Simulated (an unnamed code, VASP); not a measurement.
## Two plane-wave programs on Rh

```
Rh
1.0
     2.73098    0.00000    0.00000
    -1.36549    2.36510    0.00000
     0.00000    0.00000    4.42849
Rh
2
Direct
  0.66667 0.33333 0.75000
  0.33333 0.66667 0.25000
```

Alike in both runs: task single point; functional r2SCAN; k mesh 7 × 7 × 4; no spin polarisation.

```csv
,VASP,unnamed code
version,VASP 6.6.1,unnamed code
potentials or method,"VASP PAW PBE potentials, release 64 (Rh_pv), cutoff 550 eV","plane waves, PAW"
occupations,"methfessel-paxton of order 1, width 0.15 eV","cold, width 0.15 eV"
valence electrons in the cell,30,34
```

|  | VASP | unnamed code | unnamed code less VASP |
| --- | --- | --- | --- |
| pressure (GPa) | -9.7 | -10.6 | -0.92 |
| traceless stress, the component that is largest in VASP (GPa) | 1.99 | 2.25 | +0.263 |

VASP's potentials were made for PBE, not for r2SCAN. VASP's potentials hold 30 valence electrons a cell and the unnamed code's 34, so a difference there can come from the potentials and not from the codes.

The k mesh is coarse, so the values compare programs but aren't converged.
